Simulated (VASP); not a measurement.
Wanted: the native input for a VASP 6.6.1 run.

```
Task                   : single point
Functional             : PBE
Potentials or basis    : VASP PAW PBE potentials, release 64 (Cd, S)
Cutoff                 : 500 eV
k mesh                 : 8 × 8 × 8
Occupations            : fermi-dirac, width 0.02 eV
Spin                   : no spin polarisation
Dipole correction      : no
Further INCAR settings : ALGO = Normal; EDIFF = 1e-06; NBANDS = 16
```

The structure of CdS lies in POSCAR:

```
CdS
1.0
    0.0616741567      2.7390960455      2.7390960455
    2.7390960455      0.0616741567      2.7390960455
    2.7390960455      2.7390960455      0.0616741567
Cd S
1 1
Direct
    0.0000000000      0.0000000000      0.0000000000
    0.5000000000      0.5000000000      0.5000000000
```

This cell differs from its parent crystal: epitaxial 111 strain -1.8%.

The input as run:

INCAR

```
SYSTEM = CdS
PREC = Accurate
ENCUT = 500
EDIFF = 1E-6
ISMEAR = -1
SIGMA = 0.02
LREAL = .False.
LASPH = .True.
NELM = 120
ALGO = Normal
ISIF = 2
LWAVE = .False.
LCHARG = .False.
GGA = PE
NBANDS = 16
GGA_COMPAT = .False.
```

KPOINTS

```
Automatic mesh
0
Gamma
  8 8 8
  0 0 0
```

Potentials or basis: VASP PAW PBE potentials, release 64 (Cd, S).

Run with:

```console
$ cat potpaw_PBE.64/Cd/POTCAR potpaw_PBE.64/S/POTCAR > POTCAR
$ mpirun -np 1 vasp_std > vasp.out
```

Results of the run:

```json
{"Pressure": "3.9 GPa", "Band gap on the k mesh": "0.17 eV (least direct gap 1.75 eV)"}
```

Caveat: the cell differs from its parent crystal (epitaxial 111 strain -1.8%); the cell stands under pressure; the structure was generated, so it needn't be the stable form of CdS; semilocal functionals underestimate gaps, and a narrow one can read as zero.

Wall time 32 s on 1 thread of AMD EPYC 7R13 Processor (Zen 3), with other jobs on the host, peak memory 0.15 GiB.
